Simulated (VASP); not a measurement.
# SnS2 in VASP: notebook, part 2 of 4

VASP 6.6.1. Earlier steps stand in the parts before.

## Step 4: Single point, PBE+D3(BJ)

The input, INCAR:

```
SYSTEM = SnS2
ALGO     = Normal         ! electronic algorithm
DIPOL    = 0.5 0.5 0.500
EDIFF    = 1E-6           ! SCF threshold, eV
ENCUT    = 400            ! plane-wave cutoff, eV
GGA      = PE             ! functional
GGA_COMPAT= .False.      
IDIPOL   = 3            
ISIF     = 2              ! what is computed and relaxed
ISMEAR   = 0              ! smearing method
IVDW     = 12             ! dispersion correction
LASPH    = .True.         ! aspherical terms in the spheres
LCHARG   = .False.        ! write CHGCAR
LDIPOL   = .True.       
LREAL    = .False.        ! projectors in reciprocal space
LWAVE    = .False.        ! write WAVECAR
NBANDS   = 20             ! bands
NELM     = 120            ! most SCF steps
NELMDL   = -8           
PREC     = Accurate       ! precision mode
SIGMA    = 0.02           ! smearing width, eV
```

The input, KPOINTS:

```
k-points
0
Gamma
  9 9 1
  0 0 0
```

The input, POSCAR:

```
SnS2
1.0
    3.5910000000      0.0000000000      0.0000000000
   -1.7955000000      3.1098972250      0.0000000000
    0.0000000000      0.0000000000     31.9155374534
S Sn
2 1
Direct
    0.0000000000      0.0000000000      0.4510883440
    0.6666666667      0.3333333333      0.5489403700
    0.3333333333      0.6666666667      0.5000147224
```

Potentials or basis: VASP PAW PBE potentials, release 64 (S, Sn_d).

Run with:

```sh
$ cat potpaw_PBE.64/S/POTCAR potpaw_PBE.64/Sn_d/POTCAR > POTCAR
$ mpirun -np 1 vasp_std > vasp.out
```

OUTCAR:

```text
SYSTEM = SnS2
   EDIFF = 1E-6
   ENCUT = 400
   GGA = PE
   ISIF = 2
   ISMEAR = 0
   IVDW = 12
   LASPH = .True.
   LREAL = .False.
   NELM = 120
   NELMDL = -8
   PREC = Accurate
 IVDW          = 12

 ion  position               nearest neighbor table
   1  0.000  0.000  0.451-   3 2.60   3 2.60   3 2.60
   2  0.667  0.333  0.549-   3 2.60   3 2.60   3 2.60
   3  0.333  0.667  0.500-   2 2.60   2 2.60   2 2.60   1 2.60   1 2.60   1 2.60

  LATTYP: Found a hexagonal cell.
 ALAT       =     3.5910000000
 C/A-ratio  =     8.8876461859

  Lattice vectors:

 A1 = (   3.5910000000,   0.0000000000,   0.0000000000)
 A2 = (  -1.7955000000,   3.1098972250,   0.0000000000)
 A3 = (   0.0000000000,   0.0000000000,  31.9155374534)

Analysis of symmetry for initial positions (statically):
=====================================================================
 Subroutine PRICEL returns:
 Original cell was already a primitive cell.

 Routine SETGRP: Setting up the symmetry group for a
 hexagonal supercell.

 Subroutine GETGRP returns: Found 12 space group operations
 (whereof  6 operations were pure point group operations)
 out of a pool of 24 trial point group operations.

The static configuration has the point symmetry C_3v.
 The point group associated with its full space group is D_3d.

Analysis of symmetry for dynamics (positions and initial velocities):
=====================================================================
 Subroutine PRICEL returns:
 Original cell was already a primitive cell.

 Routine SETGRP: Setting up the symmetry group for a
 hexagonal supercell.

 Subroutine GETGRP returns: Found 12 space group operations
 (whereof  6 operations were pure point group operations)
 out of a pool of 24 trial point group operations.

The dynamic configuration has the point symmetry C_3v.
 The point group associated with its full space group is D_3d.

 Subroutine INISYM returns: Found 12 space group operations
 (whereof  6 operations are pure point group operations),
 and found     1 'primitive' translations

----------------------------------------------------------------------------------------

                                     Primitive cell

  volume of cell :     356.4213

  direct lattice vectors                    reciprocal lattice vectors
     3.591000000  0.000000000  0.000000000     0.278473963  0.160777017  0.000000000
    -1.795500000  3.109897225  0.000000000     0.000000000  0.321554035  0.000000000
     0.000000000  0.000000000 31.915537453     0.000000000  0.000000000  0.031332701

  length of vectors
     3.591000000  3.591000000 31.915537453     0.321554035  0.321554035  0.031332701

  position of ions in fractional coordinates (direct lattice)
     0.000000000  0.000000000  0.451088344
     0.666666667  0.333333333  0.548940370
     0.333333333  0.666666667  0.500014722

  ion indices of the primitive-cell ions
   primitive index   ion index
                 1           1
                 2           2
                 3           3

----------------------------------------------------------------------------------------

[... 31 lines left out ...]
  0.111111  0.111111  0.000000      6.000000
  0.222222  0.111111  0.000000     12.000000
  0.333333  0.111111  0.000000     12.000000
  0.444444  0.111111  0.000000      6.000000
  0.222222  0.222222  0.000000      6.000000
  0.333333  0.222222  0.000000     12.000000
  0.333333  0.333333  0.000000      2.000000
   k-points           NKPTS =     12   k-points in BZ     NKDIM =     12   number of bands    NBANDS=     20
   number of dos      NEDOS =    301   number of ions     NIONS =      3
   total plane-waves  NPLWV = 120960
   dimension x,y,z NGX =    24 NGY =   24 NGZ =  210
   dimension x,y,z NGXF=    48 NGYF=   48 NGZF=  420
   ions per type =               2   1
   NGX,Y,Z   is equivalent  to a cutoff of  11.11, 11.11, 10.94 a.u.
   NGXF,Y,Z  is equivalent  to a cutoff of  22.22, 22.22, 21.88 a.u.
 SYSTEM =  SnS2
   PREC   = accura    normal or accurate (medium, high low for compatibility)
   ISTART =      0    job   : 0-new  1-cont  2-samecut
   ICHARG =      2    charge: 1-file 2-atom 10-const
   ISPIN  =      1    spin polarized calculation?
   LNONCOLLINEAR =      F non collinear calculations
   LSORBIT =      F    spin-orbit coupling
   LASPH  =      T    aspherical Exc in radial PAW
   ENCUT  =  400.0 eV  29.40 Ry    5.42 a.u.   5.86  5.86 52.05*2*pi/ulx,y,z
   NELM   =    120;   NELMIN=  2; NELMDL= -8     # of ELM steps
   EDIFF  = 0.1E-05   stopping-criterion for ELM
   LREAL  =      F    real-space projection
   EDIFFG = 0.1E-04   stopping-criterion for IOM
   NSW    =      0    number of steps for IOM
   IBRION =     -1    ionic relax: 0-MD 1-quasi-New 2-CG
   NFREE  =      0    steps in history (QN), initial steepest desc. (CG)
   ISIF   =      2    stress and relaxation
   ISYM   =      2    0-nonsym 1-usesym 2-fastsym
   POTIM  = 0.5000    time-step for ionic-motion
   TEBEG  =    0.0;   TEEND  =   0.0 temperature during run
   PSTRESS=    0.0 pullay stress
   NELECT =      26.0000    total number of electrons
   NUPDOWN=      -1.0000    fix difference up-down
   EMIN   =  10.00;   EMAX   =-10.00  energy-range for DOS
   EFERMI =   0.00;   METHOD = LEGACY
   ISMEAR =     0;   SIGMA  =   0.02  broadening in eV -4-tet -1-fermi 0-gaus
   EFERMI_NEDOS =   21; number of points for ismear=-14 and -15
   IALGO  =     38    algorithm
   IMIX   =      4    mixing-type and parameters
     AMIX     =   0.40;   BMIX     =  1.00
     AMIX_MAG =   1.60;   BMIX_MAG =  1.00
  volume/ion in A,a.u.               =     118.81       801.75
  Fermi-wavevector in a.u.,A,eV,Ry     =   0.684035  1.292638  6.366212  0.467903
  Thomas-Fermi vector in A             =   1.763571
   LORBIT       =      0    0 simple, 1 ext, 2 COOP (PROOUT), +10 PAW based schemes
   GGA     = PE    functional components
   LHFCALC =     F    Hartree Fock is set to
   AEXX    =    0.0000 exact exchange contribution
   IVDW    =    12    specifies the selected vdW correction
   LEPSILON=     F    determine dielectric tensor
   LRPA    =     F    only Hartree local field effects (RPA)
 non-spin polarized calculation
 Gauss-broadening in eV      SIGMA  =   0.02
  energy-cutoff  :      400.00
  volume of cell :      356.42
 maximum number of plane-waves:      6508
 NGX is ok and might be reduce to    24
   NGX = 11   NGY = 11   NGZ =105

 dipolmoment           0.000000      0.000000     -0.000000 electrons x Angstroem

 number of electron      25.9999996 magnetization

 dipolmoment           0.000000      0.000000      0.000158 electrons x Angstroem

 Free energy of the ion-electron system (eV)
  ---------------------------------------------------
  ext. energy  EPLUGINS =         0.00000000
  ---------------------------------------------------
  free energy    TOTEN  =       -13.12931104 eV

  energy without entropy =      -13.12931104  energy(sigma->0) =      -13.12931104

 E-fermi :  -4.2238     XC(G=0):  -2.1648

 val. band max:       -4.3281940701   @ k =   0.1111   0.0000   0.0000
 cond. band min:      -2.9525415933   @ k =   0.4444   0.0000   0.0000
 fundamental gap:      1.3756524767
 Fermi energy:        -4.2238259555

 k-point     1 :       0.0000    0.0000    0.0000
  band No.  band energies     occupation
      1     -25.3030      2.00000
      2     -25.3030      2.00000
      3     -25.2425      2.00000
      4     -25.2171      2.00000
      5     -25.2171      2.00000
      6     -17.9444      2.00000
[... 265 lines left out ...]
     19       5.0583      0.00000
     20       5.0614      0.00000

------------------------ aborting loop because EDIFF is reached ----------------------------------------

 vacuum level on the upper side and lower side of the slab       (xc-potential included)        -0.007        -0.009

 Edisp (eV)   -0.71458

 E8    (eV) :    -0.3133

  FORCE on cell =-STRESS in cart. coord.  units (eV):
  Direction    XX          YY          ZZ          XY          YZ          ZX
  --------------------------------------------------------------------------------------
  -------------------------------------------------------------------------------------
  Total       0.68107     0.68107    -1.87097     0.00000     0.00000    -0.00000
  in kB       3.06152     3.06152    -8.41036     0.00000     0.00000    -0.00000
  external pressure =       -0.76 kB  Pullay stress =        0.00 kB

 VOLUME and BASIS-vectors are now :
 -----------------------------------------------------------------------------
  energy-cutoff  :      400.00
  volume of cell :      356.42
      direct lattice vectors                 reciprocal lattice vectors
     3.591000000  0.000000000  0.000000000     0.278473963  0.160777017  0.000000000
    -1.795500000  3.109897225  0.000000000     0.000000000  0.321554035  0.000000000
     0.000000000  0.000000000 31.915537453     0.000000000  0.000000000  0.031332701

 POSITION                                       TOTAL-FORCE (eV/Angst)
 -----------------------------------------------------------------------------------
      0.00000      0.00000     14.39673         0.000000      0.000000      0.589858
      1.79550      1.03663     17.51973        -0.000000     -0.000000     -0.589858
     -0.00000      2.07326     15.95824        -0.000000      0.000000     -0.000000
 -----------------------------------------------------------------------------------
    total drift:                               -0.000000      0.000000      0.022283

  FREE ENERGIE OF THE ION-ELECTRON SYSTEM (eV)
  ---------------------------------------------------
  free  energy   TOTEN  =       -13.8438898050 eV

  energy  without entropy=      -13.8438898050  energy(sigma->0) =      -13.84388981

 vacuum level on the upper side and lower side of the slab         2.123         2.120
```

Run time: 39 s. Hardware: 1 thread of Intel Xeon 6975P-C (Granite Rapids), shared host; peak memory 0.35 GiB.

Results:

- Free energy: -13.8439 eV
- Largest force: 0.590 eV/Å
- Band gap on the k mesh: 1.38 eV, indirect (least direct gap 1.74 eV)
- Dispersion energy per atom: -0.238 eV

Forces on the atoms (eV/Å):
```
S    0.000  0.000  0.590
S    0.000  0.000 -0.590
Sn   0.000  0.000  0.000
```

Caveat: spin-orbit coupling is left out, which moves the levels of the heavy elements.

[end of part 2 of 4]
